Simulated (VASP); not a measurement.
# Co (Pm-3m) in VASP: further runs, part 2 of 2

VASP 6.6.1. The steps go on from the part before.

## 3. Single point, RPBE (volume scaled by 1.08)

Contents of INCAR:

```
  PREC = Accurate
  ENCUT = 600
  EDIFF = 1E-6
  ISMEAR = -1
  SIGMA = 0.1
  LREAL = False
  LASPH = True
  NELM = 120
  ALGO = Normal
  ISIF = 2
  LWAVE = False
  LCHARG = False
  GGA = RP
  NBANDS = 10
  GGA_COMPAT = False
```

Contents of KPOINTS:

```
Automatic mesh
0
Gamma
  15 15 15
```

Contents of POSCAR:

```
Co
1.0
    2.3656892400      0.0000000000      0.0000000000
    0.0000000000      2.3656892400      0.0000000000
    0.0000000000      0.0000000000      2.3656892400
Co
1
Direct
    0.0000000000      0.0000000000      0.0000000000
```

Potentials or basis: VASP PAW PBE potentials, release 64 (Co).

The run is started by

```console
> cat potpaw_PBE.64/Co/POTCAR > POTCAR
> mpirun -np 1 vasp_std > vasp.out
```

OUTCAR:

```text
PREC = Accurate
   ENCUT = 600
   EDIFF = 1E-6
   ISMEAR = -1
   LREAL = False
   LASPH = True
   NELM = 120
   ISIF = 2
   GGA = RP

 ion  position               nearest neighbor table
   1  0.000  0.000  0.000-

  LATTYP: Found a simple cubic cell.
 ALAT       =     2.3656892400

  Lattice vectors:

 A1 = (   2.3656892400,   0.0000000000,   0.0000000000)
 A2 = (   0.0000000000,   2.3656892400,   0.0000000000)
 A3 = (   0.0000000000,   0.0000000000,   2.3656892400)

Analysis of symmetry for initial positions (statically):
=====================================================================
 Subroutine PRICEL returns:
 Original cell was already a primitive cell.

 Routine SETGRP: Setting up the symmetry group for a
 simple cubic supercell.

 Subroutine GETGRP returns: Found 48 space group operations
 (whereof 48 operations were pure point group operations)
 out of a pool of 48 trial point group operations.

The static configuration has the point symmetry O_h .

Analysis of symmetry for dynamics (positions and initial velocities):
=====================================================================
 Subroutine PRICEL returns:
 Original cell was already a primitive cell.

 Routine SETGRP: Setting up the symmetry group for a
 simple cubic supercell.

 Subroutine GETGRP returns: Found 48 space group operations
 (whereof 48 operations were pure point group operations)
 out of a pool of 48 trial point group operations.

The dynamic configuration has the point symmetry O_h .

 Subroutine INISYM returns: Found 48 space group operations
 (whereof 48 operations are pure point group operations),
 and found     1 'primitive' translations

----------------------------------------------------------------------------------------

[... 110 lines left out ...]
     AMIX_MAG =   1.60;   BMIX_MAG =  1.00
  volume/ion in A,a.u.               =      13.24        89.34
  Fermi-wavevector in a.u.,A,eV,Ry     =   1.439455  2.720175 28.191674  2.072030
  Thomas-Fermi vector in A             =   2.558308
   LORBIT       =      0    0 simple, 1 ext, 2 COOP (PROOUT), +10 PAW based schemes
   GGA     = RP    functional components
   LHFCALC =     F    Hartree Fock is set to
   AEXX    =    0.0000 exact exchange contribution
   IVDW    =     0    specifies the selected vdW correction
   LEPSILON=     F    determine dielectric tensor
   LRPA    =     F    only Hartree local field effects (RPA)
 non-spin polarized calculation
  energy-cutoff  :      600.00
  volume of cell :       13.24
 maximum number of plane-waves:       461
 NGX is ok and might be reduce to    20
   NGX =  9   NGY =  9   NGZ =  9

 number of electron       8.9999994 magnetization

 Free energy of the ion-electron system (eV)
  ---------------------------------------------------
  ext. energy  EPLUGINS =         0.00000000
  ---------------------------------------------------
  free energy    TOTEN  =        -5.48050378 eV

  energy without entropy =       -5.37078304  energy(sigma->0) =       -5.42564341

 E-fermi :   7.6973     XC(G=0): -12.0653

 val. band max:        7.6962461597   @ k =   0.2000   0.2000   0.0000
 cond. band min:       7.7004461485   @ k =   0.1333   0.1333   0.0667
 fundamental gap:      0.0041999887
 Fermi energy:         7.6973085558

 k-point     1 :       0.0000    0.0000    0.0000
  band No.  band energies     occupation
      1       0.1482      2.00000
      2       4.6188      2.00000
      3       4.6188      2.00000
      4       8.1004      0.03491
      5       8.1004      0.03491
      6       8.1004      0.03491
      7      26.7488      0.00000
      8      26.7488      0.00000
      9      26.7488      0.00000
     10      30.4517      0.00000
[... 287 lines left out ...]
 k-point    24 :       0.3333    0.2000    0.0000
  band No.  band energies     occupation
      1       3.6923      2.00000
      2       5.2462      2.00000
      3       6.0157      2.00000
      4       7.3113      1.95874
      5       7.5010      1.75368
      6       7.8074      0.49921
      7      15.8656      0.00000
      8      23.0193      0.00000
      9      31.2225      0.00000
     10      32.1211      0.00000

 [... further k-points ...]

------------------------ aborting loop because EDIFF is reached ----------------------------------------

  FORCE on cell =-STRESS in cart. coord.  units (eV):
  Direction    XX          YY          ZZ          XY          YZ          ZX
  --------------------------------------------------------------------------------------
  -------------------------------------------------------------------------------------
  Total       -0.8981158     -0.8981158     -0.8981158     -0.0000000      0.0000000     -0.0000000
  in kB     -108.6850578   -108.6850578   -108.6850578     -0.0000000      0.0000000     -0.0000000
  external PRESSURE =    -108.6850578 kB  Pullay stress =       0.0000000 kB

 VOLUME and BASIS-vectors are now :
 -----------------------------------------------------------------------------
  energy-cutoff  :      600.00
  volume of cell :       13.24
      direct lattice vectors                 reciprocal lattice vectors
     2.365689240  0.000000000  0.000000000     0.422709789  0.000000000  0.000000000
     0.000000000  2.365689240  0.000000000     0.000000000  0.422709789  0.000000000
     0.000000000  0.000000000  2.365689240     0.000000000  0.000000000  0.422709789

 POSITION                                       TOTAL-FORCE (eV/Angst)
 -----------------------------------------------------------------------------------
      0.00000      0.00000      0.00000         0.000000      0.000000      0.000000
 -----------------------------------------------------------------------------------
    total drift:                                0.000000      0.000000      0.000000

  FREE ENERGIE OF THE ION-ELECTRON SYSTEM (eV)
  ---------------------------------------------------
  free  energy   TOTEN  =        -5.4805037791 eV

  energy  without entropy=       -5.3707830361  energy(sigma->0) =       -5.42564341
```

stdout:

```text
POSCAR found type information on POSCAR Co
 POSCAR found :  1 types and       1 ions
 scaLAPACK will be used
 -----------------------------------------------------------------------------
|                                                                             |
|                                                                             |
|     You enforced a specific xc type in the INCAR file but a different       |
|     I HOPE YOU KNOW WHAT YOU ARE DOING!                                     |
|                                                                             |
 -----------------------------------------------------------------------------

 LDA part: xc-table for (Slater+PW92), standard interpolation
 POSCAR, INCAR and KPOINTS ok, starting setup
 FFT: planning ... GRIDC
 FFT: planning ... GRID_SOFT
 FFT: planning ... GRID
 WAVECAR not read
 entering main loop
```

Run time: 12 s. Hardware: 1 thread of Intel Xeon 6975P-C, shared host; peak memory 0.14 GiB.

What came out:

- Free energy: -5.4805 eV
- Pressure: -10.9 GPa

Caveat: the cell differs from its parent crystal (volume scaled by 1.08); the PAW data sets were made with another functional, which shifts forces and pressure a little; the run has no spin polarisation. Spin polarisation is off, so any magnetic state and its effect on volume and gap are missing.

## 4. Single point, RPBE (volume scaled by 1.12)

Contents of INCAR:

```
SYSTEM = Co
PREC = Accurate
ENCUT = 600
EDIFF = 1E-6
ISMEAR = -1
SIGMA = 0.1
LREAL = .FALSE.
LASPH = .TRUE.
NELM = 120
ALGO = Normal
ISIF = 2
LWAVE = .FALSE.
LCHARG = .FALSE.
GGA = RP
NBANDS = 10
GGA_COMPAT = .FALSE.
```

Contents of KPOINTS:

```
Automatic mesh
0
G
  15 15 15
  0 0 0
```

Contents of POSCAR:

```
Co
1.0
    2.3945419524      0.0000000000      0.0000000000
    0.0000000000      2.3945419524      0.0000000000
    0.0000000000      0.0000000000      2.3945419524
Co
1
Direct
    0.0000000000      0.0000000000      0.0000000000
```

The run is started by

```console
> cat potpaw_PBE.64/Co/POTCAR > POTCAR
> mpirun -np 1 vasp_std > vasp.out
```

It took 13 s on 1 thread of Intel Xeon 6975P-C, shared host; peak memory 0.14 GiB.

The run converged. Its results:

- Free energy: -5.4417 eV
- Pressure: -14.4 GPa

Levels at points of the mesh, in eV from the Fermi level:
| k point | band 3 | band 4 | band 5 | band 6 | band 7 | band 8 |
| --- | --- | --- | --- | --- | --- | --- |
| (0.00, 0.00, 0.00) | -2.93 | 0.38 | 0.38 | 0.38 | 18.63 | 18.63 |

Caveat: the cell differs from its parent crystal (volume scaled by 1.12); the PAW data sets were made with another functional, which shifts forces and pressure a little; the run has no spin polarisation. Spin polarisation is off, so any magnetic state and its effect on volume and gap are missing.

## 5. Relaxation of cell and atoms, RPBE

This run uses another cell than the first one, of 11.96 Å³/atom, 0.938 times its volume.

Contents of INCAR:

```
SYSTEM = Co
  PREC = Accurate
  ENCUT = 600
  EDIFF = 1E-7
  ISMEAR = -1
  SIGMA = 0.1
  LREAL = .False.
  LASPH = .True.
  NELM = 120
  ALGO = Normal
  ISIF = 3
  LWAVE = .False.
  LCHARG = .False.
  GGA = RP
  IBRION = 2
  NSW = 80
  EDIFFG = -0.01
  GGA_COMPAT = .False.
  NELMIN = 4
```

Contents of KPOINTS:

```
regular mesh
0
Gamma
  14 14 14
  0 0 0
```

Contents of POSCAR:

```
Co
1.0
    2.2868488050      0.0000000000      0.0000000000
    0.0000000000      2.2868488050      0.0000000000
    0.0000000000      0.0000000000      2.2868488050
Co
1
Direct
    0.0000000000      0.0000000000      0.0000000000
```

The run is started by

```console
> cat potpaw_PBE.64/Co/POTCAR > POTCAR
> mpirun -np 1 vasp_std > vasp.out
```

It took 18 s on 1 thread of Intel Xeon 6975P-C, shared host; peak memory 0.13 GiB.

It converged, with:

- Free energy: -5.5197 eV
- Relaxed volume: 12.21 Å³/atom
- Relaxed cell: a = 2.303 Å, b = 2.303 Å, c = 2.303 Å, α = 90.00°, β = 90.00°, γ = 90.00°
- Space group after relaxing (to 0.05 Å): Pm-3m (No. 221)
- Energy gained by relaxing: 2.7 meV/atom
- Ionic steps: 3
- Pressure after relaxing: 0.0 GPa

Step by step:
| step | energy change (eV) | largest force (eV/Å) | pressure (GPa) | volume (Å³) |
| --- | --- | --- | --- | --- |
| 1 | 0.0000 | 0.0000 | 3.55 | 11.96 |
| 2 | -0.0008 | 0.0000 | -2.74 | 12.42 |
| 3 | -0.0027 | 0.0000 | 0.02 | 12.21 |

Final structure:
```
Co
1.0
     2.30263    0.00000    0.00000
     0.00000    2.30263    0.00000
     0.00000    0.00000    2.30263
Co
1
Direct
  0.00000 0.00000 0.00000
```

Levels at points of the mesh, in eV from the Fermi level:
```
           k point  band 1  band 2  band 3  band 4  band 5  band 6  band 7  band 8
(0.00, 0.00, 0.00)   -8.05   -3.45   -3.45    0.46    0.46    0.46   20.01   20.01
(0.50, 0.00, 0.00)   -3.75   -2.93   -1.10   -0.81   -0.81    0.57    4.70   24.10
(0.50, 0.50, 0.00)   -4.25   -2.50   -0.55   -0.55    1.32    5.51    5.51   11.76
(0.50, 0.50, 0.50)   -3.11   -3.11   -3.11    1.39    1.39   12.62   12.62   12.62
```

Caveat: the PAW data sets were made with another functional, which shifts forces and pressure a little; the run has no spin polarisation.

## 6. Single point, RPBE

This run uses another cell than the first one, of 12.26 Å³/atom, 0.962 times its volume.

Contents of INCAR:

```
PREC = Accurate ; ENCUT = 600
EDIFF = 1E-6 ; ISMEAR = -1
SIGMA = 0.1 ; LREAL = False
LASPH = True ; NELM = 120
ALGO = Normal ; ISIF = 2
LWAVE = False ; LCHARG = True
GGA = RP ; LELF = True
LVHAR = True ; NBANDS = 10
GGA_COMPAT = False
```

Contents of KPOINTS:

```
regular mesh
0
Gamma
  22 22 22
```

Contents of POSCAR:

```
Co
1.0
    2.3057724336      0.0000000000      0.0000000000
    0.0000000000      2.3057724336      0.0000000000
    0.0000000000      0.0000000000      2.3057724336
Co
1
Direct
    0.0000000000      0.0000000000      0.0000000000
```

Potentials or basis: VASP PAW PBE potentials, release 64 (Co).

The run is started by

```console
> cat potpaw_PBE.64/Co/POTCAR > POTCAR
> mpirun -np 1 vasp_std > vasp.out
```

It took 26 s on 1 thread of Intel Xeon 6975P-C, shared host; peak memory 0.17 GiB.

It converged, with:

```yaml
Free_energy: -5.5187 eV
Pressure: -0.6 GPa
```

Levels at points of the mesh, in eV from the Fermi level:
| k point | band 1 | band 2 | band 3 | band 4 | band 5 | band 6 | band 7 | band 8 | band 9 | band 10 |
| --- | --- | --- | --- | --- | --- | --- | --- | --- | --- | --- |
| (0.00, 0.00, 0.00) | -8.02 | -3.43 | -3.43 | 0.46 | 0.46 | 0.46 | 19.97 | 19.97 | 19.97 | 23.87 |
| (0.50, 0.00, 0.00) | -3.73 | -2.91 | -1.09 | -0.80 | -0.80 | 0.57 | 4.68 | 24.06 | 26.92 | 27.78 |
| (0.50, 0.50, 0.00) | -4.22 | -2.48 | -0.54 | -0.54 | 1.32 | 5.50 | 5.50 | 11.73 | 12.77 | 31.21 |
| (0.50, 0.50, 0.50) | -3.09 | -3.09 | -3.09 | 1.38 | 1.38 | 12.58 | 12.58 | 12.58 | 13.33 | 17.58 |

Caveat: the PAW data sets were made with another functional, which shifts forces and pressure a little; the run has no spin polarisation. Spin polarisation is off, so any magnetic state and its effect on volume and gap are missing.

## 7. Overview

| task | cell | k mesh | gap on the mesh (eV) | pressure (GPa) |
| --- | --- | --- | --- | --- |
| single point | a = 2.336 Å, 1 atom | 15 × 15 × 15 | none | -6.3 |
| single point | a = 2.366 Å, 1 atom | 15 × 15 × 15 | none | -10.9 |
| single point | a = 2.395 Å, 1 atom | 15 × 15 × 15 | none | -14.4 |
| relaxation of cell and atoms | relaxed from a = 2.287 Å, 1 atom | 14 × 14 × 14 | none | 0.0 |
| single point | a = 2.306 Å, 1 atom | 22 × 22 × 22 | none | -0.6 |

Alike in all rows: level RPBE; potentials or basis VASP PAW PBE potentials, release 64 (Co); no spin polarisation; cutoff (eV) 600; smearing fermi-dirac 0.1 eV.

Caveats: the PAW data sets were made with another functional, which shifts forces and pressure a little; the run has no spin polarisation.

Total energies depend on the potentials used, so only differences within one code and one set of settings carry meaning.
